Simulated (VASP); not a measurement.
# ZnSe (F-43m) in VASP: settings compared

Aim: see how the results for ZnSe move with the level of theory and the settings. Levels: LDA, PBEsol. Tasks: single point.

Everything below comes from runs of VASP 6.6.1. Logs are shortened: lines on timing, memory, paths and dates and some standing lists are left out, and cuts for length are marked.

### 1 The cell of the first run

The structure is cubic, space group F-43m (No. 216). The conventional cell has a = 5.665 Å, b = 5.665 Å, c = 5.665 Å, α = 90.00°, β = 90.00°, γ = 90.00°. Zn (site symmetry -43m) has 4 Se at 2.45 Å within 3.2 Å. Se (site symmetry -43m) has 4 Zn at 2.45 Å within 3.2 Å.

### 2 Single point, LDA

INCAR

```
PREC     = Accurate       # precision mode
ENCUT    = 500            # plane-wave cutoff, eV
EDIFF    = 1E-6           # SCF threshold, eV
ISMEAR   = 0              # smearing method
SIGMA    = 0.01           # smearing width, eV
LREAL    = False          # projectors in reciprocal space
LASPH    = True           # aspherical terms in the spheres
NELM     = 120            # most SCF steps
ALGO     = Normal         # electronic algorithm
ISIF     = 2              # what is computed and relaxed
LWAVE    = False          # write WAVECAR
LCHARG   = False          # write CHGCAR
GGA      = CA             # functional
NBANDS   = 16             # bands
GGA_COMPAT= False
```

KPOINTS

```
Automatic mesh
0
Gamma
  2 2 2
```

POSCAR

```
ZnSe
1.0
    0.0000000000      2.8324246788      2.8324246788
    2.8324246788      0.0000000000      2.8324246788
    2.8324246788      2.8324246788      0.0000000000
Zn Se
1 1
Direct
    0.0000000000      0.0000000000      0.0000000000
    0.2500000000      0.2500000000      0.2500000000
```

Potentials or basis: VASP PAW LDA potentials, release 64 (Zn, Se).

Started as:

```
> cat potpaw_LDA.64/Zn/POTCAR potpaw_LDA.64/Se/POTCAR > POTCAR
> mpirun -np 1 vasp_std > vasp.out
```

OUTCAR:

```text
PREC = Accurate
   ENCUT = 500
   EDIFF = 1E-6
   ISMEAR = 0
   LREAL = False
   LASPH = True
   NELM = 120
   ISIF = 2
   GGA = CA

 ion  position               nearest neighbor table
   1  0.000  0.000  0.000-   2 2.45   2 2.45   2 2.45   2 2.45
   2  0.250  0.250  0.250-   1 2.45   1 2.45   1 2.45   1 2.45

  LATTYP: Found a face centered cubic cell.
 ALAT       =     5.6648493576

  Lattice vectors:

 A1 = (   0.0000000000,   2.8324246788,   2.8324246788)
 A2 = (   2.8324246788,   0.0000000000,   2.8324246788)
 A3 = (   2.8324246788,   2.8324246788,   0.0000000000)

Analysis of symmetry for initial positions (statically):
=====================================================================
 Subroutine PRICEL returns:
 Original cell was already a primitive cell.

 Routine SETGRP: Setting up the symmetry group for a
 face centered cubic supercell.

 Subroutine GETGRP returns: Found 24 space group operations
 (whereof 24 operations were pure point group operations)
 out of a pool of 48 trial point group operations.

The static configuration has the point symmetry T_d .

Analysis of symmetry for dynamics (positions and initial velocities):
=====================================================================
 Subroutine PRICEL returns:
 Original cell was already a primitive cell.

 Routine SETGRP: Setting up the symmetry group for a
 face centered cubic supercell.

 Subroutine GETGRP returns: Found 24 space group operations
 (whereof 24 operations were pure point group operations)
 out of a pool of 48 trial point group operations.

The dynamic configuration has the point symmetry T_d .

 Subroutine INISYM returns: Found 24 space group operations
 (whereof 24 operations are pure point group operations),
 and found     1 'primitive' translations

----------------------------------------------------------------------------------------

                                     Primitive cell

  volume of cell :      45.4470

  direct lattice vectors                    reciprocal lattice vectors
     0.000000000  2.832424679  2.832424679    -0.176527201  0.176527201  0.176527201
     2.832424679  0.000000000  2.832424679     0.176527201 -0.176527201  0.176527201
     2.832424679  2.832424679  0.000000000     0.176527201  0.176527201 -0.176527201

  length of vectors
     4.005653395  4.005653395  4.005653395     0.305754081  0.305754081  0.305754081

  position of ions in fractional coordinates (direct lattice)
     0.000000000  0.000000000  0.000000000
     0.250000000  0.250000000  0.250000000

  ion indices of the primitive-cell ions
   primitive index   ion index
                 1           1
                 2           2

----------------------------------------------------------------------------------------

 KPOINTS: Automatic mesh

Automatic generation of k-mesh.
 Grid dimensions read from file:
 generate k-points for:    2    2    2

 Generating k-lattice:

  Cartesian coordinates                     Fractional coordinates (reciprocal lattice)
    -0.088263600  0.088263600  0.088263600     0.500000000  0.000000000  0.000000000
     0.088263600 -0.088263600  0.088263600     0.000000000  0.500000000  0.000000000
     0.088263600  0.088263600 -0.088263600     0.000000000  0.000000000  0.500000000

  Length of vectors
     0.152877040  0.152877040  0.152877040

  Shift w.r.t. Gamma in fractional coordinates (k-lattice)
     0.000000000  0.000000000  0.000000000

 Subroutine IBZKPT returns following result:
 ===========================================

 Found      3 irreducible k-points:

 Following reciprocal coordinates:
            Coordinates               Weight
  0.000000  0.000000  0.000000      1.000000
  0.500000  0.000000  0.000000      4.000000
  0.500000  0.500000  0.000000      3.000000
   k-points           NKPTS =      3   k-points in BZ     NKDIM =      3   number of bands    NBANDS=     16
   number of dos      NEDOS =    301   number of ions     NIONS =      2
   total plane-waves  NPLWV =  27000
   dimension x,y,z NGX =    30 NGY =   30 NGZ =   30
   dimension x,y,z NGXF=    60 NGYF=   60 NGZF=   60
   ions per type =               1   1
   NGX,Y,Z   is equivalent  to a cutoff of  12.45, 12.45, 12.45 a.u.
   NGXF,Y,Z  is equivalent  to a cutoff of  24.90, 24.90, 24.90 a.u.
 SYSTEM =  unknown system
   PREC   = accura    normal or accurate (medium, high low for compatibility)
   ISTART =      0    job   : 0-new  1-cont  2-samecut
   ICHARG =      2    charge: 1-file 2-atom 10-const
   ISPIN  =      1    spin polarized calculation?
   LNONCOLLINEAR =      F non collinear calculations
   LSORBIT =      F    spin-orbit coupling
   LASPH  =      T    aspherical Exc in radial PAW
   ENCUT  =  500.0 eV  36.75 Ry    6.06 a.u.   7.30  7.30  7.30*2*pi/ulx,y,z
   NELM   =    120;   NELMIN=  2; NELMDL= -5     # of ELM steps
   EDIFF  = 0.1E-05   stopping-criterion for ELM
   LREAL  =      F    real-space projection
   EDIFFG = 0.1E-04   stopping-criterion for IOM
   NSW    =      0    number of steps for IOM
   IBRION =     -1    ionic relax: 0-MD 1-quasi-New 2-CG
   NFREE  =      0    steps in history (QN), initial steepest desc. (CG)
   ISIF   =      2    stress and relaxation
   ISYM   =      2    0-nonsym 1-usesym 2-fastsym
   POTIM  = 0.5000    time-step for ionic-motion
   TEBEG  =    0.0;   TEEND  =   0.0 temperature during run
   PSTRESS=    0.0 pullay stress
   NELECT =      18.0000    total number of electrons
   NUPDOWN=      -1.0000    fix difference up-down
   EMIN   =  10.00;   EMAX   =-10.00  energy-range for DOS
   EFERMI =   0.00;   METHOD = LEGACY
   ISMEAR =     0;   SIGMA  =   0.01  broadening in eV -4-tet -1-fermi 0-gaus
   EFERMI_NEDOS =   21; number of points for ismear=-14 and -15
   IALGO  =     38    algorithm
   IMIX   =      4    mixing-type and parameters
     AMIX     =   0.40;   BMIX     =  1.00
     AMIX_MAG =   1.60;   BMIX_MAG =  1.00
  volume/ion in A,a.u.               =      22.72       153.35
  Fermi-wavevector in a.u.,A,eV,Ry     =   1.202257  2.271936 19.666157  1.445422
  Thomas-Fermi vector in A             =   2.338043
   LORBIT       =      0    0 simple, 1 ext, 2 COOP (PROOUT), +10 PAW based schemes
   GGA     = CA    functional components
   LHFCALC =     F    Hartree Fock is set to
   AEXX    =    0.0000 exact exchange contribution
   IVDW    =     0    specifies the selected vdW correction
   LEPSILON=     F    determine dielectric tensor
   LRPA    =     F    only Hartree local field effects (RPA)
 non-spin polarized calculation
 Gauss-broadening in eV      SIGMA  =   0.01
  energy-cutoff  :      500.00
  volume of cell :       45.45
 maximum number of plane-waves:      1162
 NGX is ok and might be reduce to    30
   NGX = 15   NGY = 15   NGZ = 15

 number of electron      18.0000010 magnetization

 Free energy of the ion-electron system (eV)
  ---------------------------------------------------
  ext. energy  EPLUGINS =         0.00000000
  ---------------------------------------------------
  free energy    TOTEN  =        -5.79365929 eV

  energy without entropy =       -5.79365929  energy(sigma->0) =       -5.79365929

 E-fermi :   1.9821     XC(G=0):  -9.6105

 val. band max:        1.8692456237   @ k =   0.0000   0.0000   0.0000
 cond. band min:       2.7424033750   @ k =   0.0000   0.0000   0.0000
 fundamental gap:      0.8731577513
 Fermi energy:         1.9821453858

 k-point     1 :       0.0000    0.0000    0.0000
  band No.  band energies     occupation
      1     -11.3886      2.00000
      2      -5.2197      2.00000
      3      -5.2197      2.00000
      4      -5.2197      2.00000
      5      -4.8991      2.00000
      6      -4.8991      2.00000
      7       1.8692      2.00000
      8       1.8692      2.00000
      9       1.8692      2.00000
     10       2.7424      0.00000
     11       7.2859      0.00000
     12       7.2859      0.00000
     13       7.2859      0.00000
     14      11.2184      0.00000
     15      13.1375      0.00000
     16      13.1375      0.00000

 k-point     2 :       0.5000    0.0000    0.0000
  band No.  band energies     occupation
      1     -10.5447      2.00000
      2      -5.1411      2.00000
      3      -5.1411      2.00000
      4      -4.8798      2.00000
      5      -4.8798      2.00000
      6      -4.7204      2.00000
      7      -3.6054      2.00000
      8       0.9577      2.00000
      9       0.9577      2.00000
     10       4.0010      0.00000
     11       7.8781      0.00000
     12       7.8781      0.00000
     13      10.0202      0.00000
     14      12.4251      0.00000
     15      14.7139      0.00000
     16      14.7139      0.00000

 k-point     3 :       0.5000    0.5000    0.0000
  band No.  band energies     occupation
      1     -10.2576      2.00000
      2      -5.1778      2.00000
      3      -4.9879      2.00000
      4      -4.9879      2.00000
      5      -4.8527      2.00000
      6      -4.6929      2.00000
      7      -3.1875      2.00000
      8      -0.4173      2.00000
      9      -0.4173      2.00000
     10       4.3700      0.00000
     11       4.9491      0.00000
     12      12.3328      0.00000
     13      12.7695      0.00000
     14      12.7695      0.00000
     15      15.7204      0.00000
     16      16.1091      0.00000

------------------------ aborting loop because EDIFF is reached ----------------------------------------

  FORCE on cell =-STRESS in cart. coord.  units (eV):
  Direction    XX          YY          ZZ          XY          YZ          ZX
  --------------------------------------------------------------------------------------
  -------------------------------------------------------------------------------------
  Total        0.7977910      0.7977910      0.7977910     -0.0000000     -0.0000000     -0.0000000
  in kB       28.1251337     28.1251337     28.1251337     -0.0000000     -0.0000000     -0.0000000
  external PRESSURE =      28.1251337 kB  Pullay stress =       0.0000000 kB

 VOLUME and BASIS-vectors are now :
 -----------------------------------------------------------------------------
  energy-cutoff  :      500.00
  volume of cell :       45.45
      direct lattice vectors                 reciprocal lattice vectors
     0.000000000  2.832424679  2.832424679    -0.176527201  0.176527201  0.176527201
     2.832424679  0.000000000  2.832424679     0.176527201 -0.176527201  0.176527201
     2.832424679  2.832424679  0.000000000     0.176527201  0.176527201 -0.176527201

 POSITION                                       TOTAL-FORCE (eV/Angst)
 -----------------------------------------------------------------------------------
      0.00000      0.00000      0.00000        -0.000000     -0.000000     -0.000000
      1.41621      1.41621      1.41621         0.000000      0.000000      0.000000
 -----------------------------------------------------------------------------------
    total drift:                               -0.000001     -0.000001     -0.000001

  FREE ENERGIE OF THE ION-ELECTRON SYSTEM (eV)
  ---------------------------------------------------
  free  energy   TOTEN  =        -5.7936592898 eV

  energy  without entropy=       -5.7936592898  energy(sigma->0) =       -5.79365929
```

Wall time 3.6 s (1 thread of Intel Xeon Platinum 8259CL at 2.50GHz (Skylake/Cascade Lake), shared host); peak memory 0.14 GiB.

What came out:

```
Free energy            : -5.7937 eV
Pressure               : 2.8 GPa
Band gap on the k mesh : 0.87 eV
```

Caveat: the k points lie up to 0.96 Å⁻¹ apart, too coarse for converged energies, forces and pressures.

(Part 1 of 2 ends here.)
